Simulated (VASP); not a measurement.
Set up this calculation in VASP 6.6.1, as the native input.

* Task: single point
* Functional: r2SCAN
* Potentials or basis: VASP PAW PBE potentials, release 64 (W_sv)
* Cutoff: 550 eV
* k mesh: 14 × 14 × 14
* Occupations: fermi-dirac, width 0.1 eV
* Spin: no spin polarisation
* Dipole correction: no
* Further INCAR settings: ALGO = Normal; EDIFF = 1e-06; NBANDS = 13

Crystal: W.

```
W
1.0
    -1.61982    1.61982    1.61982
     1.61982   -1.61982    1.61982
     1.61982    1.61982   -1.61982
W
1
Direct
  0.00000 0.00000 0.00000
```

The input as run:

POSCAR

```
W
1.0
   -1.6198176400      1.6198176400      1.6198176400
    1.6198176400     -1.6198176400      1.6198176400
    1.6198176400      1.6198176400     -1.6198176400
W
1
Direct
    0.0000000000      0.0000000000      0.0000000000
```

INCAR.step1

```
PREC = Accurate
ENCUT = 550
ISMEAR = -1
SIGMA = 0.1
LREAL = F
LASPH = T
NELM = 120
NBANDS = 13
GGA = PE
ALGO = Normal
EDIFF = 1E-5
LWAVE = T
LCHARG = F
GGA_COMPAT = F
```

INCAR.step2

```
PREC = Accurate
ENCUT = 550
EDIFF = 1E-6
ISMEAR = -1
SIGMA = 0.1
LREAL = F
LASPH = T
NELM = 120
ALGO = Normal
ISIF = 2
LWAVE = F
LCHARG = F
METAGGA = R2SCAN
LMIXTAU = T
NBANDS = 13
ISTART = 1
GGA_COMPAT = F
```

KPOINTS

```
Automatic mesh
0
Gamma
  14 14 14
```

Potentials or basis: VASP PAW PBE potentials, release 64 (W_sv).

Launch:

```console
$ cat potpaw_PBE.64/W_sv/POTCAR > POTCAR
$ cp INCAR.step1 INCAR
$ mpirun -np 1 vasp_std > vasp.out
$ cp INCAR.step2 INCAR
$ mpirun -np 1 vasp_std > vasp.out
```

It gave:

```
Pressure               : -17.5 GPa
Band gap on the k mesh : zero (bands 7 and 8 overlap by 6.01 eV)
```

Caveat: the cell stands under tension; the PAW data sets were made with another functional, which shifts forces and pressure a little; spin-orbit coupling is left out, which moves the levels of the heavy elements.

Wall time 74 s on 1 thread of Intel Xeon 8481C, with other jobs on the host, peak memory 0.16 GiB.
